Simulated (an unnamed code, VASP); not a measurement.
## Two plane-wave programs on InGaTe3

INCAR

```
  PREC = Accurate
  ENCUT = 600
  EDIFF = 1E-6
  ISMEAR = 0
  SIGMA = 0.1
  LREAL = False
  LASPH = True
  NELM = 100
  ALGO = Normal
  ISIF = 3
  LWAVE = False
  LCHARG = False
  GGA = PE
  IBRION = 2
  NSW = 90
  EDIFFG = -0.04
```

Contents of KPOINTS:

```
Automatic mesh
0
Gamma
  6 6 4
```

The input POSCAR:

```
InGaTe3
1.0
    5.4805701700      0.0000000000      0.0000000000
   -2.7402850900      4.7463129900      0.0000000000
    0.0000000000      0.0000000000      5.8690463600
In Ga Te
1 1 3
Direct
    0.0000000000      0.0000000000      0.0000000000
    0.0000000000      0.0000000000      0.5000000000
    0.5000000000      0.0000000000      0.5000000000
    0.0000000000      0.5000000000      0.5000000000
    0.5000000000      0.5000000000      0.5000000000
```

Input for the unnamed code:

```yaml
crystal:
  lattice:
    - [5.48057017, 0.0, 0.0]
    - [-2.74028509, 4.74631299, 0.0]
    - [0.0, 0.0, 5.86904636]
  atoms:
    - { symbol: In, position: [0.0, 0.0, 0.0] }
    - { symbol: Ga, position: [0.0, 0.0, 0.5] }
    - { symbol: Te, position: [0.5, 0.0, 0.5] }
    - { symbol: Te, position: [0.0, 0.5, 0.5] }
    - { symbol: Te, position: [0.5, 0.5, 0.5] }
basis:
  ecutwfc: 420
kpoints:
  mp_grid: { grid: [6, 6, 4] }
hamiltonian:
  xc: pbe
scf:
  occupations: { method: gaussian, width: 0.1 }
  lower_state_search: "off"
output:
  forces: true
  stress: true
  eigenvalues: true
relax:
  adjacent_minimum: "off"
  f_tol: 0.04
  max_steps: 70
  cell: { stress_tol: 0.4 }
```

Alike in both runs: task relaxation of cell and atoms; functional PBE; k mesh 6 × 6 × 4; occupations gaussian, width 0.1 eV; no spin polarisation.

|  | VASP | unnamed code |
| --- | --- | --- |
| version | VASP 6.6.1 | unnamed code |
| potentials or method | VASP PAW PBE potentials, release 64 (In_d, Ga_d, Te) | scalar-relativistic, plane waves, PAW |
| plane-wave cutoff (eV) | 600 | 420 |
| valence electrons in the cell | 44 | 74 |

```tsv
	VASP	unnamed code	unnamed code less VASP
gap on the k mesh at the Fermi level, each at its own relaxed structure (eV)	none	none	-
relaxed volume (Å³/atom)	38.10	38.19	+0.097
relaxed length of the cell vector where the two differ most in proportion (Å)	5.490	5.530	+0.0404
```

A gap of «none» marks a metal or a gap that the smearing closes. VASP's potentials hold 44 valence electrons a cell and the unnamed code's 74, so a difference there can come from the potentials and not from the codes.

Spin-orbit coupling is off throughout. Noted on VASP's run: the volume moved by over 15 %.

Run times:

- unnamed code: 23 s of wall time on 1 thread of an AMD EPYC 9R45 (Zen 5), started by `dft run input.yaml --threads 1 --pin off --max-ram 2560MiB --backend cpu --events-out ev --progress --plain --runs-dir out`.

Each time is that of a single run on a shared host, so it is rough. The unnamed code's time covers its whole relaxation, of 6 steps. The unnamed code was a development build. These times show the scale of the cost.
